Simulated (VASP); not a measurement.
Here is a VASP 6.6.1 calculation.

File INCAR:

```
SYSTEM = SrCl2
PREC = Accurate
ENCUT = 520
EDIFF = 1E-6
ISMEAR = 0
SIGMA = 0.05
LREAL = .False.
LASPH = .True.
NELM = 60
ALGO = Normal
ISIF = 2
LWAVE = .False.
LCHARG = .False.
GGA = PE
NBANDS = 19
```

File KPOINTS:

```
Automatic mesh
0
Gamma
  6 6 6
  0 0 0
```

Contents of POSCAR:

```
SrCl2
1.0
    0.0000000000      3.6423992198      3.4840340363
    3.4312456418      0.0000000000      3.4840340363
    3.4312456418      3.6423992198      0.0000000000
Sr Cl
1 2
Direct
    0.0000000000      0.0000000000      0.0000000000
    0.2500000000      0.2500000000      0.2500000000
    0.7500000000      0.7500000000      0.7500000000
```

Potentials or basis: VASP PAW PBE potentials, release 64 (Sr_sv, Cl).

The run is started by

```console
$ cat potpaw_PBE.64/Sr_sv/POTCAR potpaw_PBE.64/Cl/POTCAR > POTCAR
$ mpirun -np 1 vasp_std > vasp.out
```

**Question.** Predict the band gap on the k mesh.

**Answer.** 4.99 eV (least direct gap 5.28 eV).

**Question.** What does it give for the pressure?

**Answer.** 0.2 GPa.

Stress tensor (GPa, compression positive):
```
 1.42  0.00  0.00
 0.00 -1.54  0.00
 0.00  0.00  0.63
```

Caveat: the cell differs from its parent crystal (strain +e along x and -e along y -0.0300, strain +e along z and -e/2 along x and y -0.0100). A k mesh can miss the band edges.

The PBE single point behind this (3 atoms in its input) needed 2.7 min of wall time on one MPI rank of virtual AMD Turin. The host was shared with other jobs, which can slow a run.
